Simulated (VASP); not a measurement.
# Ag (Fm-3m) in VASP: notebook

Ag is run at these levels: LDA; tasks: single point, relaxation of cell and atoms.

Program: VASP 6.6.1. These are calculated values, not measurements. Logs are shortened: lines on timing, memory, paths and dates and some standing lists are left out, and cuts for length are marked.

## (1) The cell of the first run

The structure is cubic, space group Fm-3m (No. 225). Conventional cell: a = 4.000 Å, b = 4.000 Å, c = 4.000 Å, α = 90.00°, β = 90.00°, γ = 90.00°. Within 3.7 Å of Ag (site symmetry m-3m) lie 12 Ag at 2.83 Å.

## (2) Single point, LDA

Contents of INCAR:

```
SYSTEM = Ag
  PREC = Accurate
  ENCUT = 500
  EDIFF = 1E-6
  ISMEAR = -1
  SIGMA = 0.05
  LREAL = .FALSE.
  LASPH = .TRUE.
  NELM = 120
  ALGO = Normal
  ISIF = 2
  LWAVE = .FALSE.
  LCHARG = .FALSE.
  NBANDS = 12
  GGA_COMPAT = .FALSE.
```

Contents of KPOINTS:

```
regular mesh
0
G
  19 19 19
  0 0 0
```

Contents of POSCAR:

```
Ag
1.0
    0.0000000000      2.0000103124      2.0000103124
    2.0000103124      0.0000000000      2.0000103124
    2.0000103124      2.0000103124      0.0000000000
Ag
1
Direct
    0.0000000000      0.0000000000      0.0000000000
```

Potentials or basis: VASP PAW LDA potentials, release 64 (Ag).

Command:

```console
cat potpaw_LDA.64/Ag/POTCAR > POTCAR
mpirun -np 1 vasp_std > vasp.out
```

OUTCAR:

```text
SYSTEM = Ag
   PREC = Accurate
   ENCUT = 500
   EDIFF = 1E-6
   ISMEAR = -1
   LREAL = .FALSE.
   LASPH = .TRUE.
   NELM = 120
   ISIF = 2

 ion  position               nearest neighbor table
   1  0.000  0.000  0.000-

  LATTYP: Found a face centered cubic cell.
 ALAT       =     4.0000206248

  Lattice vectors:

 A1 = (   0.0000000000,   2.0000103124,   2.0000103124)
 A2 = (   2.0000103124,   0.0000000000,   2.0000103124)
 A3 = (   2.0000103124,   2.0000103124,   0.0000000000)

Analysis of symmetry for initial positions (statically):
=====================================================================
 Subroutine PRICEL returns:
 Original cell was already a primitive cell.

 Routine SETGRP: Setting up the symmetry group for a
 face centered cubic supercell.

 Subroutine GETGRP returns: Found 48 space group operations
 (whereof 48 operations were pure point group operations)
 out of a pool of 48 trial point group operations.

The static configuration has the point symmetry O_h .

Analysis of symmetry for dynamics (positions and initial velocities):
=====================================================================
 Subroutine PRICEL returns:
 Original cell was already a primitive cell.

 Routine SETGRP: Setting up the symmetry group for a
 face centered cubic supercell.

 Subroutine GETGRP returns: Found 48 space group operations
 (whereof 48 operations were pure point group operations)
 out of a pool of 48 trial point group operations.

The dynamic configuration has the point symmetry O_h .

 Subroutine INISYM returns: Found 48 space group operations
 (whereof 48 operations are pure point group operations),
 and found     1 'primitive' translations

----------------------------------------------------------------------------------------

                                     Primitive cell

  volume of cell :      16.0002

  direct lattice vectors                    reciprocal lattice vectors
     0.000000000  2.000010312  2.000010312    -0.249998711  0.249998711  0.249998711
     2.000010312  0.000000000  2.000010312     0.249998711 -0.249998711  0.249998711
     2.000010312  2.000010312  0.000000000     0.249998711  0.249998711 -0.249998711

  length of vectors
     2.828441709  2.828441709  2.828441709     0.433010469  0.433010469  0.433010469

  position of ions in fractional coordinates (direct lattice)
     0.000000000  0.000000000  0.000000000

  ion indices of the primitive-cell ions
   primitive index   ion index
                 1           1

----------------------------------------------------------------------------------------

 KPOINTS: regular mesh

Automatic generation of k-mesh.
 Grid dimensions read from file:
 generate k-points for:   19   19   19

 Generating k-lattice:

  Cartesian coordinates                     Fractional coordinates (reciprocal lattice)
    -0.013157827  0.013157827  0.013157827     0.052631579  0.000000000  0.000000000
     0.013157827 -0.013157827  0.013157827     0.000000000  0.052631579  0.000000000
     0.013157827  0.013157827 -0.013157827     0.000000000  0.000000000  0.052631579

  Length of vectors
     0.022790025  0.022790025  0.022790025

  Shift w.r.t. Gamma in fractional coordinates (k-lattice)
     0.000000000  0.000000000  0.000000000

 Subroutine IBZKPT returns following result:
 ===========================================

 Found    220 irreducible k-points:

 Following reciprocal coordinates:
            Coordinates               Weight
  0.000000  0.000000  0.000000      1.000000
  0.052632  0.000000  0.000000      8.000000
  0.105263  0.000000  0.000000      8.000000
  0.157895  0.000000  0.000000      8.000000
  0.210526  0.000000  0.000000      8.000000
  0.263158  0.000000  0.000000      8.000000
[... 16 lines left out ...]
 -0.315789  0.052632  0.000000     24.000000
 -0.263158  0.052632  0.000000     24.000000
 [... further k-points ...]
   k-points           NKPTS =    220   k-points in BZ     NKDIM =    220   number of bands    NBANDS=     12
   number of dos      NEDOS =    301   number of ions     NIONS =      1
   total plane-waves  NPLWV =  13824
   dimension x,y,z NGX =    24 NGY =   24 NGZ =   24
   dimension x,y,z NGXF=    48 NGYF=   48 NGZF=   48
   ions per type =               1
   NGX,Y,Z   is equivalent  to a cutoff of  14.11, 14.11, 14.11 a.u.
   NGXF,Y,Z  is equivalent  to a cutoff of  28.21, 28.21, 28.21 a.u.
 SYSTEM =  Ag
   PREC   = accura    normal or accurate (medium, high low for compatibility)
   ISTART =      0    job   : 0-new  1-cont  2-samecut
   ICHARG =      2    charge: 1-file 2-atom 10-const
   ISPIN  =      1    spin polarized calculation?
   LNONCOLLINEAR =      F non collinear calculations
   LSORBIT =      F    spin-orbit coupling
   LASPH  =      T    aspherical Exc in radial PAW
   ENCUT  =  500.0 eV  36.75 Ry    6.06 a.u.   5.16  5.16  5.16*2*pi/ulx,y,z
   NELM   =    120;   NELMIN=  2; NELMDL= -5     # of ELM steps
   EDIFF  = 0.1E-05   stopping-criterion for ELM
   LREAL  =      F    real-space projection
   EDIFFG = 0.1E-04   stopping-criterion for IOM
   NSW    =      0    number of steps for IOM
   IBRION =     -1    ionic relax: 0-MD 1-quasi-New 2-CG
   NFREE  =      0    steps in history (QN), initial steepest desc. (CG)
   ISIF   =      2    stress and relaxation
   ISYM   =      2    0-nonsym 1-usesym 2-fastsym
   POTIM  = 0.5000    time-step for ionic-motion
   TEBEG  =    0.0;   TEEND  =   0.0 temperature during run
   PSTRESS=    0.0 pullay stress
   NELECT =      11.0000    total number of electrons
   NUPDOWN=      -1.0000    fix difference up-down
   EMIN   =  10.00;   EMAX   =-10.00  energy-range for DOS
   EFERMI =   0.00;   METHOD = LEGACY
   ISMEAR =    -1;   SIGMA  =   0.05  broadening in eV -4-tet -1-fermi 0-gaus
   EFERMI_NEDOS =   21; number of points for ismear=-14 and -15
   IALGO  =     38    algorithm
   IMIX   =      4    mixing-type and parameters
     AMIX     =   0.40;   BMIX     =  1.00
     AMIX_MAG =   1.60;   BMIX_MAG =  1.00
  volume/ion in A,a.u.               =      16.00       107.97
  Fermi-wavevector in a.u.,A,eV,Ry     =   1.444875  2.730417 28.404375  2.087663
  Thomas-Fermi vector in A             =   2.563120
   LORBIT       =      0    0 simple, 1 ext, 2 COOP (PROOUT), +10 PAW based schemes
   GGA     = CA    functional components
   LHFCALC =     F    Hartree Fock is set to
   AEXX    =    0.0000 exact exchange contribution
   IVDW    =     0    specifies the selected vdW correction
   LEPSILON=     F    determine dielectric tensor
   LRPA    =     F    only Hartree local field effects (RPA)
 non-spin polarized calculation
  energy-cutoff  :      500.00
  volume of cell :       16.00
 maximum number of plane-waves:       419
 NGX is ok and might be reduce to    24

 number of electron      11.0000002 magnetization

 Free energy of the ion-electron system (eV)
  ---------------------------------------------------
  ext. energy  EPLUGINS =         0.00000000
  ---------------------------------------------------
  free energy    TOTEN  =        -3.78033461 eV

  energy without entropy =       -3.77694493  energy(sigma->0) =       -3.77863977

 E-fermi :   9.1496     XC(G=0): -12.9619

 val. band max:        9.1228398304   @ k =  -0.3684   0.1579   0.0000
 cond. band min:       9.1580684968   @ k =  -0.2632   0.2632   0.0526
 fundamental gap:      0.0352286664
 Fermi energy:         9.1495833867

 k-point     1 :       0.0000    0.0000    0.0000
  band No.  band energies     occupation
      1       0.7655      2.00000
      2       4.0540      2.00000
      3       4.0540      2.00000
      4       4.0540      2.00000
      5       5.2330      2.00000
      6       5.2330      2.00000
      7      25.2122      0.00000
      8      29.0978      0.00000
      9      29.0978      0.00000
     10      29.0978      0.00000
     11      34.2807      0.00000
     12      35.7107      0.00000

 k-point     2 :       0.0526    0.0000    0.0000
  band No.  band energies     occupation
      1       0.8571      2.00000
      2       4.0302      2.00000
      3       4.0812      2.00000
      4       4.0812      2.00000
      5       5.2218      2.00000
      6       5.2218      2.00000
      7      25.2560      0.00000
      8      28.3506      0.00000
      9      29.1553      0.00000
     10      29.1553      0.00000
     11      34.4987      0.00000
     12      35.5614      0.00000

 k-point     3 :       0.1053    0.0000    0.0000
  band No.  band energies     occupation
      1       1.1231      2.00000
      2       3.9724      2.00000
      3       4.1534      2.00000
      4       4.1534      2.00000
      5       5.1984      2.00000
      6       5.1984      2.00000
      7      25.2067      0.00000
      8      26.9306      0.00000
      9      29.3076      0.00000
     10      29.3076      0.00000
     11      33.6746      0.00000
     12      35.0826      0.00000

 k-point     4 :       0.1579    0.0000    0.0000
  band No.  band energies     occupation
      1       1.5281      2.00000
      2       3.9268      2.00000
      3       4.2389      2.00000
      4       4.2389      2.00000
      5       5.1944      2.00000
      6       5.1944      2.00000
      7      24.1330      0.00000
      8      26.2489      0.00000
      9      29.4890      0.00000
     10      29.4890      0.00000
     11      32.7953      0.00000
     12      34.3109      0.00000

 k-point     5 :       0.2105    0.0000    0.0000
  band No.  band energies     occupation
      1       1.9775      2.00000
      2       4.0022      2.00000
      3       4.2876      2.00000
      4       4.2876      2.00000
      5       5.2583      2.00000
      6       5.2583      2.00000
      7      22.2219      0.00000
      8      26.1164      0.00000
      9      29.5711      0.00000
     10      29.5711      0.00000
     11      32.4358      0.00000
     12      33.4824      0.00000
[... 228 lines left out ...]
      1       2.3360      2.00000
      2       4.0257      2.00000
      3       4.0907      2.00000
      4       5.8683      2.00000
      5       6.0004      2.00000
      6       8.0602      2.00000
      7      13.9506      0.00000
      8      24.5325      0.00000
      9      26.8084      0.00000
     10      27.7527      0.00000
     11      32.9623      0.00000
     12      33.1691      0.00000

 k-point    22 :      -0.3684    0.0526    0.0000
  band No.  band energies     occupation
      1       2.3896      2.00000
      2       4.0855      2.00000
      3       4.1404      2.00000
      4       5.6390      2.00000
      5       5.8073      2.00000
      6       7.0302      2.00000
      7      15.5809      0.00000
      8      24.7598      0.00000
      9      27.0122      0.00000
     10      28.5292      0.00000
     11      32.7555      0.00000
     12      32.9433      0.00000

 k-point    23 :      -0.3158    0.0526    0.0000
  band No.  band energies     occupation
      1       2.4403      2.00000
      2       4.1608      2.00000
      3       4.2133      2.00000
      4       5.1389      2.00000
      5       5.5679      2.00000
      6       6.2270      2.00000
      7      17.4916      0.00000
      8      25.0901      0.00000
      9      27.4288      0.00000
     10      29.5342      0.00000
     11      32.4644      0.00000
     12      32.4816      0.00000

 k-point    24 :      -0.2632    0.0526    0.0000
  band No.  band energies     occupation
      1       2.4125      2.00000
      2       4.2055      2.00000
      3       4.2888      2.00000
      4       4.5006      2.00000
      5       5.3278      2.00000
      6       5.7802      2.00000
      7      19.5277      0.00000
      8      25.4542      0.00000
      9      27.9642      0.00000
     10      30.5936      0.00000
     11      31.8167      0.00000
     12      32.2633      0.00000

 [... further k-points ...]

------------------------ aborting loop because EDIFF is reached ----------------------------------------

  FORCE on cell =-STRESS in cart. coord.  units (eV):
  Direction    XX          YY          ZZ          XY          YZ          ZX
  --------------------------------------------------------------------------------------
  -------------------------------------------------------------------------------------
  Total        0.0197046      0.0197046      0.0197046     -0.0000000      0.0000000     -0.0000000
  in kB        1.9731072      1.9731072      1.9731072     -0.0000000      0.0000000     -0.0000000
  external PRESSURE =       1.9731072 kB  Pullay stress =       0.0000000 kB

 VOLUME and BASIS-vectors are now :
 -----------------------------------------------------------------------------
  energy-cutoff  :      500.00
  volume of cell :       16.00
      direct lattice vectors                 reciprocal lattice vectors
     0.000000000  2.000010312  2.000010312    -0.249998711  0.249998711  0.249998711
     2.000010312  0.000000000  2.000010312     0.249998711 -0.249998711  0.249998711
     2.000010312  2.000010312  0.000000000     0.249998711  0.249998711 -0.249998711

 POSITION                                       TOTAL-FORCE (eV/Angst)
 -----------------------------------------------------------------------------------
      0.00000      0.00000      0.00000         0.000000      0.000000      0.000000
 -----------------------------------------------------------------------------------
    total drift:                                0.000000      0.000000     -0.000000

  FREE ENERGIE OF THE ION-ELECTRON SYSTEM (eV)
  ---------------------------------------------------
  free  energy   TOTEN  =        -3.7803346096 eV

  energy  without entropy=       -3.7769449302  energy(sigma->0) =       -3.77863977
```

Run time: 15 s. Hardware: 1 thread of Intel Xeon (Emerald Rapids), shared host; peak memory 0.16 GiB.

Results:

| Item | Value |
| --- | --- |
| Free energy | -3.7803 eV |
| Pressure | 0.2 GPa |
| Band gap on the k mesh | zero (an odd number of electrons rules out a gap without spin polarisation) |

(Part 1 of 2 ends here.)

The gap in the log of VASP goes by the Fermi energy; the results here count the filled bands.